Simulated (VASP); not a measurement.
# Rh (P6_3/mmc) in VASP: notebook, part 2 of 2

VASP 6.6.1. Earlier steps stand in the parts before.

## (3) Single point, PBE

This run uses another cell than the first one, of 14.90 Å³/atom.

File INCAR:

```
SYSTEM = Rh
PREC = Accurate ; ENCUT = 520
EDIFF = 1E-6 ; ISMEAR = 0
SIGMA = 0.15 ; LREAL = .FALSE.
LASPH = .TRUE. ; NELM = 80
ALGO = Fast ; ISIF = 2
LWAVE = .FALSE. ; LCHARG = .FALSE.
GGA = PE ; NBANDS = 22
```

File KPOINTS:

```
Automatic mesh
0
G
  18 18 10
  0 0 0
```

File POSCAR:

```
Rh
1.0
    2.7794000000      0.0000000000      0.0000000000
   -1.3897000000      2.4070310073      0.0000000000
    0.0000000000      0.0000000000      4.4553000000
Rh
2
Direct
    0.6666666667      0.3333333333      0.7500000000
    0.3333333333      0.6666666667      0.2500000000
```

Potentials or basis: VASP PAW PBE potentials, release 64 (Rh_pv).

On the command line:

```bash
> cat potpaw_PBE.64/Rh_pv/POTCAR > POTCAR
> mpirun -np 1 vasp_std > vasp.out
```

Wall time 51 s (1 thread of Intel Xeon 6975P-C (Granite Rapids), shared host); peak memory 0.23 GiB.

Results (log left out):

| Quantity | Value |
| --- | --- |
| Free energy | -14.3984 eV |
| Pressure | -12.1 GPa |
| Band gap on the k mesh | zero (bands 15 and 16 overlap by 2.11 eV) |

Stress tensor (GPa, compression positive):
```
-12.30   0.00   0.00
  0.00 -12.30   0.00
  0.00   0.00 -11.74
```

Levels at points of the mesh, in eV from the Fermi level:
```
           k point  band 12  band 13  band 14  band 15  band 16  band 17  band 18  band 19
(0.00, 0.00, 0.00)    -2.20    -2.20    -1.74    -1.74     0.11     0.11     0.91     7.99
(0.50, 0.00, 0.00)    -1.95    -1.93     0.33     0.56     0.61     2.77     4.71     9.80
(0.00, 0.00, 0.50)    -2.79    -2.79    -2.79    -0.39    -0.39    -0.39    -0.39    14.55
(0.50, 0.00, 0.50)    -1.50    -0.26    -0.26     0.50     0.50     2.56     2.56     8.56
```

Caveat: the cell stands under tension.

## (4) Single point, PBE

This run uses another cell than the first one, of 14.92 Å³/atom.

File INCAR:

```
SYSTEM = Rh
PREC = Accurate
ENCUT = 520
EDIFF = 1E-7
ISMEAR = 0
SIGMA = 0.15
LREAL = .False.
LASPH = .True.
NELM = 60
ALGO = Fast
ISIF = 2
LWAVE = .False.
LCHARG = .True.
GGA = PE
LELF = .True.
LVHAR = .True.
NBANDS = 22
```

File KPOINTS:

```
Automatic mesh
0
Gamma
  18 18 10
  0 0 0
```

File POSCAR:

```
Rh
1.0
    2.6976000000      0.0000000000      0.0000000000
   -1.3488000000      2.3361901292      0.0000000000
    0.0000000000      0.0000000000      4.7359000000
Rh
2
Direct
    0.6666666667      0.3333333333      0.7500000000
    0.3333333333      0.6666666667      0.2500000000
```

Potentials or basis: VASP PAW PBE potentials, release 64 (Rh_pv).

On the command line:

```bash
> cat potpaw_PBE.64/Rh_pv/POTCAR > POTCAR
> mpirun -np 1 vasp_std > vasp.out
```

OUTCAR:

```text
SYSTEM = Rh
   PREC = Accurate
   ENCUT = 520
   EDIFF = 1E-7
   ISMEAR = 0
   LREAL = .False.
   LASPH = .True.
   NELM = 60
   ISIF = 2
   GGA = PE

 ion  position               nearest neighbor table
   1  0.667  0.333  0.750-   2 2.83   2 2.83   2 2.83   2 2.83   2 2.83   2 2.83
   2  0.333  0.667  0.250-   1 2.83   1 2.83   1 2.83   1 2.83   1 2.83   1 2.83

  LATTYP: Found a hexagonal cell.
 ALAT       =     2.6976000000
 C/A-ratio  =     1.7555975682

  Lattice vectors:

[... 792 lines left out ...]

  FORCE on cell =-STRESS in cart. coord.  units (eV):
  Direction    XX          YY          ZZ          XY          YZ          ZX
  --------------------------------------------------------------------------------------
  -------------------------------------------------------------------------------------
  Total       -0.9615146     -0.9615146     -4.1487894     -0.0000000      0.0000000      0.0000000
  in kB      -51.6152725    -51.6152725   -222.7120488     -0.0000000      0.0000000      0.0000000
  external PRESSURE =    -108.6475313 kB  Pullay stress =       0.0000000 kB

 VOLUME and BASIS-vectors are now :
 -----------------------------------------------------------------------------
  energy-cutoff  :      520.00
  volume of cell :       29.85
      direct lattice vectors                 reciprocal lattice vectors
     2.697600000  0.000000000  0.000000000     0.370699881  0.214023676  0.000000000
    -1.348800000  2.336190129  0.000000000     0.000000000  0.428047353  0.000000000
     0.000000000  0.000000000  4.735900000     0.000000000  0.000000000  0.211153107

 POSITION                                       TOTAL-FORCE (eV/Angst)
 -----------------------------------------------------------------------------------
      1.34880      0.77873      3.55192         0.000000      0.000000      0.000000
     -0.00000      1.55746      1.18397         0.000000     -0.000000      0.000000
 -----------------------------------------------------------------------------------
    total drift:                                0.000000     -0.000000      0.000000

  FREE ENERGIE OF THE ION-ELECTRON SYSTEM (eV)
  ---------------------------------------------------
  free  energy   TOTEN  =       -14.3041516117 eV

  energy  without entropy=      -14.2627057279  energy(sigma->0) =      -14.28342867
```

Run time: 53 s. Hardware: 1 thread of Intel Xeon 6975P-C (Granite Rapids), shared host; peak memory 0.23 GiB.

What came out:

```
Free energy            : -14.3042 eV
Pressure               : -10.9 GPa
Band gap on the k mesh : zero (bands 15 and 16 overlap by 2.33 eV)
```

Levels at points of the mesh, in eV from the Fermi level:
| k point | band 12 | band 13 | band 14 | band 15 | band 16 | band 17 | band 18 | band 19 |
| --- | --- | --- | --- | --- | --- | --- | --- | --- |
| (0.00, 0.00, 0.00) | -2.29 | -2.29 | -1.12 | -1.12 | 0.19 | 0.22 | 0.22 | 6.78 |
| (0.50, 0.00, 0.00) | -2.13 | -1.57 | 0.38 | 0.77 | 0.93 | 3.02 | 5.03 | 9.66 |
| (0.00, 0.00, 0.50) | -2.61 | -2.61 | -2.61 | -0.27 | -0.27 | -0.27 | -0.27 | 13.02 |
| (0.50, 0.00, 0.50) | -1.16 | -0.17 | -0.17 | 0.86 | 0.86 | 2.70 | 2.70 | 8.88 |

Caveat: the stress differs along the axes, from -22 to -5 GPa.

## (5) Overview

| cell | further INCAR settings | gap on the mesh (eV) | pressure (GPa) |
| --- | --- | --- | --- |
| a = 2.752, b = 2.752, c = 4.525 Å, angles 90.0, 90.0, 120.0°, 2 atoms | ALGO = Fast; EDIFF = 1e-07; NBANDS = 22 | none | -11.3 |
| a = 2.779, b = 2.779, c = 4.455 Å, angles 90.0, 90.0, 120.0°, 2 atoms | ALGO = Fast; EDIFF = 1e-06; NBANDS = 22 | none | -12.1 |
| a = 2.698, b = 2.698, c = 4.736 Å, angles 90.0, 90.0, 120.0°, 2 atoms | ALGO = Fast; EDIFF = 1e-07; NBANDS = 22 | none | -10.9 |

Alike in all rows: task single point; level PBE; potentials or basis VASP PAW PBE potentials, release 64 (Rh_pv); no spin polarisation; k mesh 18 × 18 × 10; cutoff (eV) 520; smearing gaussian 0.15 eV.

Caveats: the cell stands under tension (at least some runs); the stress differs along the axes, from -22 to -5 GPa (at least some runs).

Absolute energies hang on the potentials; compare differences alone.
